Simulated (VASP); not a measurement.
Crystal: SnPbSe2.

```
Sn Se Pb
1.0
     4.30831    0.00000    0.00000
     0.00000    4.30831    0.00000
     0.00000    0.00000    6.11470
Sn Se Pb
1 2 1
Direct
  0.00000 0.00000 0.00000
  0.00000 0.00000 0.50000
  0.50000 0.50000 0.00000
  0.50000 0.50000 0.50000
```

Base run:

```yaml
Program: VASP 6.6.1
Functional: PBEsol
Potentials_or_basis: VASP PAW PBE potentials, release 64 (Sn_d, Se, Pb_d)
Cutoff: 500 eV
k_mesh: 4 × 4 × 4
Occupations: fermi-dirac, width 0.02 eV
Spin: no spin polarisation
```

Its results: band gap on the k mesh 0.05 eV; pressure -2.0 GPa.

Q: The run is repeated on the same cell with these changes: functional from PBEsol to PBE; occupations from fermi-dirac, width 0.02 eV to methfessel-paxton, width 0.2 eV. What comes out?

A: Band gap on the k mesh 0.06 eV; pressure 0.8 GPa.

Caveats: spin-orbit coupling is left out, which moves the levels of the heavy elements; the PAW data sets were made with another functional, which shifts forces and pressure a little (at least some runs).

A k mesh can miss the band edges.

Wall times with 4 atoms in the input: PBEsol single point, 39 s; PBE single point, 51 s. They ran on one MPI rank of Intel Xeon 8481C. Launch command: `mpirun -np 1 vasp_std > vasp.out`. Each time covers all that its run computed. The hosts were shared, so the times are rough.
